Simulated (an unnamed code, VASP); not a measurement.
# Sr2Tl3: VASP beside the unnamed code

INCAR

```
  PREC = Accurate
  ENCUT = 600
  EDIFF = 1E-6
  ISMEAR = 0
  SIGMA = 0.1
  LREAL = F
  LASPH = T
  NELM = 80
  ALGO = Normal
  ISIF = 3
  LWAVE = F
  LCHARG = F
  GGA = PE
  IBRION = 2
  NSW = 90
  EDIFFG = -0.04
```

Contents of KPOINTS:

```
Automatic mesh
0
Gamma
  4 4 4
```

Contents of POSCAR:

```
Sr2Tl3
1.0
    4.9186128800      0.0000000000      0.0000000000
    0.0000000000      4.9186128800      0.0000000000
    0.0000000000      0.0000000000      4.9186128800
Sr Tl
2 3
Direct
    0.5000000000      0.5000000000      0.5000000000
    0.0000000000      0.0000000000      0.0000000000
    0.0000000000      0.5000000000      0.5000000000
    0.5000000000      0.0000000000      0.5000000000
    0.5000000000      0.5000000000      0.0000000000
```

Input for the unnamed code:

```yaml
crystal:
  lattice:
    - [4.91861288, 0.0, 0.0]
    - [0.0, 4.91861288, 0.0]
    - [0.0, 0.0, 4.91861288]
  atoms:
    - { symbol: Sr, position: [0.5, 0.5, 0.5] }
    - { symbol: Sr, position: [0.0, 0.0, 0.0] }
    - { symbol: Tl, position: [0.0, 0.5, 0.5] }
    - { symbol: Tl, position: [0.5, 0.0, 0.5] }
    - { symbol: Tl, position: [0.5, 0.5, 0.0] }
basis:
  ecutwfc: 420
kpoints:
  mp_grid: { grid: [4, 4, 4] }
hamiltonian:
  xc: pbe
scf:
  occupations: { method: gaussian, width: 0.1 }
  lower_state_search: "off"
output:
  forces: true
  stress: true
  eigenvalues: true
relax:
  adjacent_minimum: "off"
  f_tol: 0.04
  max_steps: 70
  cell: { stress_tol: 0.4 }
```

Alike in both runs: task relaxation of cell and atoms; functional PBE; k mesh 4 × 4 × 4; occupations gaussian, width 0.1 eV; no spin polarisation.

|  | VASP | unnamed code |
| --- | --- | --- |
| version | VASP 6.6.1 | unnamed code |
| potentials or method | VASP PAW PBE potentials, release 64 (Sr_sv, Tl_d), cutoff 600 eV | scalar-relativistic, plane waves, PAW |
| valence electrons in the cell | 59 | 59 |

The unnamed code gave:

```
gap on the k mesh at the Fermi level, each at its own relaxed structure (eV)  : none
relaxed volume (Å³/atom)                                                      : 45.76
relaxed length of the cell vector where the two differ most in proportion (Å) : 6.116
```

**Question.** What did VASP give for the same quantities?

**Answer.** gap on the k mesh at the Fermi level, each at its own relaxed structure (eV): none; relaxed volume (Å³/atom): 47.00; relaxed length of the cell vector where the two differ most in proportion (Å): 6.171.

A gap of «none» marks a metal or a gap that the smearing closes.

Spin-orbit coupling is off throughout. Noted on VASP's run: the volume moved by over 15 %.

Cost of the runs:

- unnamed code: 23 s of wall time on 1 thread of an AMD EPYC 7B13 (Zen 3), started by `dft run input.yaml --threads 1 --pin off --max-ram 2560MiB --backend cpu --events-out ev --progress --plain --runs-dir out`.

Each run was timed once on a host shared with other jobs, which can slow it. The unnamed code's time covers its whole relaxation, of 9 steps. The unnamed code was a development build. These times show the scale of the cost.
